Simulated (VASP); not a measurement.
# Ga24BN24Cl3 in VASP: single point with LDA

Aim: the single point of Ga24BN24Cl3 with LDA.

Program: VASP 6.6.1. These are calculated values, not measurements. Logs are shortened: lines on timing, memory, paths and dates and some standing lists are left out, and cuts for length are marked.

**1. The cell of the first run**

The cell holds a slab with vacuum, 52 atoms: a = 9.567 Å, b = 10.370 Å, c = 19.182 Å, α = 90.00°, β = 90.00°, γ = 90.00°.

**2. Single point, LDA**

INCAR reads:

```
SYSTEM = Ga24BN24Cl3
ALGO = Normal
EDIFF = 1E-6
ENCUT = 520
GGA = CA
GGA_COMPAT = .FALSE.
ISIF = 2
ISMEAR = 0
LASPH = .TRUE.
LCHARG = .FALSE.
LREAL = Auto
LWAVE = .FALSE.
NBANDS = 260
NELM = 120
NELMDL = -8
PREC = Accurate
SIGMA = 0.03
```

KPOINTS reads:

```
k-points
0
G
  1 1 1
  0 0 0
```

POSCAR reads:

```
Ga24BN24Cl3
1.0
    9.5670000000      0.0000000000      0.0000000000
    0.0000000000     10.3700000000      0.0000000000
    0.0000000000      0.0000000000     19.1823400000
Ga N B Cl
24 24 1 3
Direct
    0.1666670000      0.0000000000      0.1303280000
    0.0000000000      0.2500000000      0.1783190000
    0.0033616900      0.0042080700      0.2804478800
    0.1678504200      0.2673051500      0.3112823100
    0.1666670000      0.5000000000      0.1303280000
    0.0000000000      0.7500000000      0.1783190000
    0.0002480300      0.5028649000      0.2819929400
    0.1679614300      0.7665180100      0.3123130600
    0.5000000000      0.0000000000      0.1303280000
    0.3333330000      0.2500000000      0.1783190000
    0.3312840400      0.0051237400      0.2782200100
    0.4973648000      0.2653040200      0.3172408900
    0.5000000000      0.5000000000      0.1303280000
    0.3333330000      0.7500000000      0.1783190000
    0.3336300800      0.5036286200      0.2808865900
    0.4958740400      0.7553794100      0.3229110900
    0.8333330000      0.0000000000      0.1303280000
    0.6666670000      0.2500000000      0.1783190000
    0.6729840200      0.0056661700      0.2774143000
    0.8326713600      0.2675324000      0.3120374300
    0.8333330000      0.5000000000      0.1303280000
    0.6666670000      0.7500000000      0.1783190000
    0.6654668600      0.5029766400      0.2821786900
    0.8328311300      0.7656814800      0.3113673500
    0.1666670000      0.1885000000      0.1303280000
    0.0000000000      0.4385000000      0.1783190000
    0.0000527200      0.1897198100      0.2810082000
    0.1674842400      0.4420775500      0.3220447300
    0.1666670000      0.6885000000      0.1303280000
    0.0000000000      0.9385000000      0.1783190000
    0.0006137000      0.6886280300      0.2813345200
    0.1692758900      0.9420558100      0.3211004700
    0.5000000000      0.1885000000      0.1303280000
    0.3333330000      0.4385000000      0.1783190000
    0.3339979300      0.1898129100      0.2779026800
    0.4989236900      0.4421080100      0.3228921800
    0.5000000000      0.6885000000      0.1303280000
    0.3333330000      0.9385000000      0.1783190000
    0.3340329800      0.6906670200      0.2784623000
    0.5042913900      0.9444947400      0.3259205800
    0.8333330000      0.1885000000      0.1303280000
    0.6666670000      0.4385000000      0.1783190000
    0.6646231600      0.1900001900      0.2815617200
    0.8330034400      0.4424370600      0.3222687500
    0.8333330000      0.6885000000      0.1303280000
    0.6666670000      0.9385000000      0.1783190000
    0.6628512200      0.6903918400      0.2828727400
    0.8362430600      0.9407877000      0.3171175200
    0.5081811400      0.9678857200      0.4021637700
    0.4093888200      0.7904343100      0.4383155200
    0.6702530700      0.9593104700      0.4511445400
    0.4094238800      1.1124585900      0.4340096100
```

Potentials or basis: VASP PAW LDA potentials, release 64 (Ga_d, N, B, Cl).

Command:

```sh
$ cat potpaw_LDA.64/Ga_d/POTCAR potpaw_LDA.64/N/POTCAR potpaw_LDA.64/B/POTCAR potpaw_LDA.64/Cl/POTCAR > POTCAR
$ mpirun -np 1 vasp_gam > vasp.out
```

OUTCAR:

```text
SYSTEM = Ga24BN24Cl3
   EDIFF = 1E-6
   ENCUT = 520
   GGA = CA
   ISIF = 2
   ISMEAR = 0
   LASPH = .TRUE.
   LREAL = Auto
   NELM = 120
   NELMDL = -8
   PREC = Accurate

 ion  position               nearest neighbor table
   1  0.167  0.000  0.130-  38 1.95  30 1.95  25 1.95
   2  0.000  0.250  0.178-  25 1.95  41 1.95  26 1.95  27 2.07
   3  0.003  0.004  0.280-  48 1.87  32 1.88  27 1.92  30 2.07
   4  0.168  0.267  0.311-  28 1.82  27 1.89  35 1.89
   5  0.167  0.500  0.130-  34 1.95  26 1.95  29 1.95
   6  0.000  0.750  0.178-  29 1.95  45 1.95  30 1.95  31 2.08
   7  0.000  0.503  0.282-  28 1.88  44 1.88  31 1.93  26 2.10
   8  0.168  0.767  0.312-  32 1.83  39 1.89  31 1.89
   9  0.500  0.000  0.130-  38 1.95  46 1.95  33 1.95
  10  0.333  0.250  0.178-  25 1.95  33 1.95  34 1.95  35 2.01
  11  0.331  0.005  0.278-  32 1.87  35 1.92  40 1.99  38 2.04
  12  0.497  0.265  0.317-  36 1.84  35 1.90  43 1.91
  13  0.500  0.500  0.130-  34 1.95  42 1.95  37 1.95
  14  0.333  0.750  0.178-  29 1.95  37 1.95  38 1.95  39 2.02
  15  0.334  0.504  0.281-  36 1.89  28 1.89  39 1.94  34 2.08
  16  0.496  0.755  0.323-  39 1.89  47 1.90  40 1.96  50 2.39
  17  0.833  0.000  0.130-  46 1.95  30 1.95  41 1.95
[... 17 lines left out ...]
  35  0.334  0.190  0.278-   4 1.89  12 1.90  11 1.92  10 2.01
  36  0.499  0.442  0.323-  12 1.84  23 1.88  15 1.89
  37  0.500  0.688  0.130-  14 1.95  22 1.95  13 1.95
  38  0.333  0.938  0.178-   1 1.95   9 1.95  14 1.95  11 2.04
  39  0.334  0.691  0.278-   8 1.89  16 1.89  15 1.94  14 2.02
  40  0.504  0.944  0.326-  49 1.48  16 1.96  19 1.97  11 1.99
  41  0.833  0.188  0.130-  18 1.95   2 1.95  17 1.95
  42  0.667  0.438  0.178-  21 1.95  13 1.95  18 1.95  23 2.10
  43  0.665  0.190  0.282-  20 1.89  12 1.91  19 1.91  18 2.08
  44  0.833  0.442  0.322-  20 1.82   7 1.88  23 1.89
  45  0.833  0.688  0.130-  22 1.95   6 1.95  21 1.95
  46  0.667  0.938  0.178-  17 1.95   9 1.95  22 1.95  19 2.03
  47  0.663  0.690  0.283-  24 1.88  16 1.90  23 1.94  22 2.10
  48  0.836  0.941  0.317-  24 1.82  19 1.86   3 1.87
  49  0.508  0.968  0.402-  40 1.48  51 1.82  52 1.87  50 2.18
  50  0.409  0.790  0.438-  49 2.18  16 2.39
  51  0.670  0.959  0.451-  49 1.82
  52  0.409  0.112  0.434-  49 1.87

  LATTYP: Found a simple orthorhombic cell.
 ALAT       =     9.5670000000
 B/A-ratio  =     1.0839343577
 C/A-ratio  =     2.0050527856

  Lattice vectors:

 A1 = (   9.5670000000,   0.0000000000,   0.0000000000)
 A2 = (   0.0000000000,  10.3700000000,   0.0000000000)
 A3 = (   0.0000000000,   0.0000000000,  19.1823400000)

Analysis of symmetry for initial positions (statically):
=====================================================================
[... 208 lines left out ...]
   POTIM  = 0.5000    time-step for ionic-motion
   TEBEG  =    0.0;   TEEND  =   0.0 temperature during run
   PSTRESS=    0.0 pullay stress
   NELECT =     456.0000    total number of electrons
   NUPDOWN=      -1.0000    fix difference up-down
   EMIN   =  10.00;   EMAX   =-10.00  energy-range for DOS
   EFERMI =   0.00;   METHOD = LEGACY
   ISMEAR =     0;   SIGMA  =   0.03  broadening in eV -4-tet -1-fermi 0-gaus
   EFERMI_NEDOS =   21; number of points for ismear=-14 and -15
   IALGO  =     38    algorithm
   IMIX   =      4    mixing-type and parameters
     AMIX     =   0.40;   BMIX     =  1.00
     AMIX_MAG =   1.60;   BMIX_MAG =  1.00
  volume/ion in A,a.u.               =      36.60       246.97
  Fermi-wavevector in a.u.,A,eV,Ry     =   1.016821  1.921513 14.067396  1.033924
  Thomas-Fermi vector in A             =   2.150186
   LORBIT       =      0    0 simple, 1 ext, 2 COOP (PROOUT), +10 PAW based schemes
   GGA     = CA    functional components
   LHFCALC =     F    Hartree Fock is set to
   AEXX    =    0.0000 exact exchange contribution
   IVDW    =     0    specifies the selected vdW correction
   LEPSILON=     F    determine dielectric tensor
   LRPA    =     F    only Hartree local field effects (RPA)
 non-spin polarized calculation
 Gauss-broadening in eV      SIGMA  =   0.03
  energy-cutoff  :      520.00
  volume of cell :     1903.08
 maximum number of plane-waves:     25614
 NGX is ok and might be reduce to    70
   NGX = 35   NGY = 39   NGZ = 71

 number of electron     455.9999966 magnetization

 Free energy of the ion-electron system (eV)
  ---------------------------------------------------
  ext. energy  EPLUGINS =         0.00000000
  ---------------------------------------------------
  free energy    TOTEN  =      -327.07069644 eV

  energy without entropy =     -327.07069644  energy(sigma->0) =     -327.07069644

 E-fermi :  -1.9598     XC(G=0):  -4.7036

 val. band max:       -2.1300587530   @ k =   0.0000   0.0000   0.0000
 cond. band min:      -1.3245967352   @ k =   0.0000   0.0000   0.0000
 fundamental gap:      0.8054620178
 Fermi energy:        -1.9597783281

 k-point     1 :       0.0000    0.0000    0.0000
  band No.  band energies     occupation
      1     -18.8312      2.00000
      2     -18.1780      2.00000
      3     -18.0148      2.00000
      4     -17.9159      2.00000
      5     -17.8517      2.00000
      6     -17.8316      2.00000
[... 232 lines left out ...]
    239       1.0237      0.00000
    240       1.1788      0.00000
 [bands above 240 left out]

------------------------ aborting loop because EDIFF is reached ----------------------------------------

  FORCE on cell =-STRESS in cart. coord.  units (eV):
  Direction    XX          YY          ZZ          XY          YZ          ZX
  --------------------------------------------------------------------------------------
  -------------------------------------------------------------------------------------
  Total      -14.4665684    -33.6740891    -32.8134562      0.1582258     -6.7453885      0.0973927
  in kB      -12.1792345    -28.3498212    -27.6252644      0.1332085     -5.6788636      0.0819938
  external PRESSURE =     -22.7181067 kB  Pullay stress =       0.0000000 kB

 VOLUME and BASIS-vectors are now :
 -----------------------------------------------------------------------------
  energy-cutoff  :      520.00
  volume of cell :     1903.08
      direct lattice vectors                 reciprocal lattice vectors
     9.567000000  0.000000000  0.000000000     0.104525975  0.000000000  0.000000000
     0.000000000 10.370000000  0.000000000     0.000000000  0.096432015  0.000000000
     0.000000000  0.000000000 19.182340000     0.000000000  0.000000000  0.052131283

 POSITION                                       TOTAL-FORCE (eV/Angst)
 -----------------------------------------------------------------------------------
      1.59450      0.00000      2.50000        -0.162657      1.848956      2.080916
      0.00000      2.59250      3.42058         0.042425     -0.786271     -1.590243
      0.03216      0.04364      5.37965        -0.020755     -0.009723      0.040254
      1.60582      2.77195      5.97112         0.004652      0.138655     -0.286896
      1.59450      5.18500      2.50000         0.018956      1.769244      2.201384
      0.00000      7.77750      3.42058         0.074117     -0.886064     -1.534957
[... 44 lines left out ...]
      6.41231      9.94805      8.65401        -0.412982     -0.001088     -0.344945
      3.91696      1.16620      8.32532         0.234919     -0.265248     -0.312940
 -----------------------------------------------------------------------------------
    total drift:                                0.005176      0.008482     -0.001991

  FREE ENERGIE OF THE ION-ELECTRON SYSTEM (eV)
  ---------------------------------------------------
  free  energy   TOTEN  =      -327.0706964357 eV

  energy  without entropy=     -327.0706964357  energy(sigma->0) =     -327.07069644
```

It took 31 min on 1 thread of Intel Xeon 8259CL, shared host; peak memory 1.1 GiB.

Results:

```
Free energy            : -327.0707 eV
Largest force          : 2.830 eV/Å
Band gap on the k mesh : 0.81 eV
```

Forces on the atoms (eV/Å):
```
Ga  -0.163  1.849  2.081
Ga   0.042 -0.786 -1.590
Ga  -0.021 -0.010  0.040
Ga   0.005  0.139 -0.287
Ga   0.019  1.769  2.201
Ga   0.074 -0.886 -1.535
Ga  -0.001  0.000  0.058
Ga   0.027  0.130 -0.284
Ga  -0.036  1.912  1.990
Ga   0.070 -0.719 -1.615
Ga  -0.028  0.013  0.075
Ga  -0.029  0.078 -0.223
Ga  -0.013  1.768  2.194
Ga   0.091 -1.014 -1.511
Ga   0.001 -0.006  0.057
Ga  -0.080  0.121 -0.102
Ga   0.201  1.820  2.157
Ga  -0.150 -0.692 -1.482
Ga   0.019 -0.010  0.073
Ga   0.001  0.149 -0.303
Ga  -0.005  1.693  2.261
Ga  -0.219 -1.014 -1.375
Ga   0.001 -0.005  0.068
Ga  -0.006  0.141 -0.298
N   -0.030 -0.732  0.968
N   -0.026 -0.279 -0.923
N    0.004  0.055 -0.040
N   -0.008 -0.202 -0.498
N   -0.063 -0.601  0.989
N    0.065 -0.290 -1.055
N   -0.007  0.062 -0.030
N    0.008 -0.188 -0.463
N    0.071 -0.784  0.952
N    0.006 -0.266 -0.984
N   -0.024  0.052 -0.002
N    0.002 -0.179 -0.472
N    0.080 -0.573  0.977
N    0.259 -0.302 -0.644
N   -0.025  0.034  0.016
N    0.000 -0.066 -0.034
N   -0.052 -0.732  1.039
N    0.009 -0.251 -0.885
N    0.039  0.045 -0.033
N    0.004 -0.205 -0.491
N   -0.036 -0.545  1.098
N   -0.195 -0.299 -0.723
N    0.042  0.013 -0.006
N   -0.030 -0.179 -0.374
B    0.059  0.031  0.042
Cl   0.224  0.208 -0.420
Cl  -0.413 -0.001 -0.345
Cl   0.235 -0.265 -0.313
```

Caveat: the k points lie up to 0.66 Å⁻¹ apart; there is no dipole correction, which matters where the two faces differ.
